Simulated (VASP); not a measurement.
Input of a VASP 6.6.1 run:

INCAR

```
SYSTEM = SrHf2Al6O5
PREC = Accurate
ENCUT = 520
EDIFF = 1E-6
ISMEAR = 1
SIGMA = 0.1
LREAL = .FALSE.
LASPH = .TRUE.
NELM = 120
ALGO = Normal
ISIF = 2
LWAVE = .FALSE.
LCHARG = .FALSE.
LDIPOL = .TRUE.
IDIPOL = 3
DIPOL = 0.5 0.5 0.483
GGA = PS
NBANDS = 52
GGA_COMPAT = .FALSE.
NELMDL = -8
```

File KPOINTS:

```
regular mesh
0
G
  8 8 1
  0 0 0
```

Contents of POSCAR:

```
SrHf2Al6O5
1.0
    4.1063487249      0.0000000000      0.0000000000
    0.0000000000      4.1063487249      0.0000000000
    0.0000000000      0.0000000000     22.0658479755
Hf O Sr Al
2 5 1 6
Direct
    0.5000000000      0.5000000000      0.2766905027
    0.5000000000      0.5000000000      0.4575064222
    0.0000000000      0.5000000000      0.2764761933
    0.5000000000      0.0000000000      0.2764761933
    0.5000000000      0.5000000000      0.3645133908
    0.0000000000      0.5000000000      0.4554337214
    0.5000000000      0.0000000000      0.4554337214
    0.0000000000      0.0000000000      0.3583097392
    0.5000000000      0.0000000000      0.5495214237
    0.0000000000      0.5000000000      0.5495214237
    0.0000000000      1.0000000000      0.6386600808
    0.5000000000      0.5000000000      0.6413866833
    0.5000000000      1.0000000000      0.7283777741
    0.0000000000      0.5000000000      0.7283777741
```

Potentials or basis: VASP PAW PBE potentials, release 64 (Hf_pv, O, Sr_sv, Al).

Launch:

```bash
$ cat potpaw_PBE.64/Hf_pv/POTCAR potpaw_PBE.64/O/POTCAR potpaw_PBE.64/Sr_sv/POTCAR potpaw_PBE.64/Al/POTCAR > POTCAR
$ mpirun -np 1 vasp_std > vasp.out
```

(1) Estimate the largest force.

(2) Predict the band gap on the k mesh.

Results:

(1) 0.149 eV/Å.

(2) zero (bands 39 and 40 overlap by 1.24 eV).

Caveat: the PAW data sets were made with another functional, which shifts forces and pressure a little; spin-orbit coupling is left out, which moves the levels of the heavy elements.

Time and hardware: the PBEsol single point behind this (14 atoms in its input) took 30 min of wall time on one MPI rank of Intel Xeon 8259CL. The host was shared with other jobs.
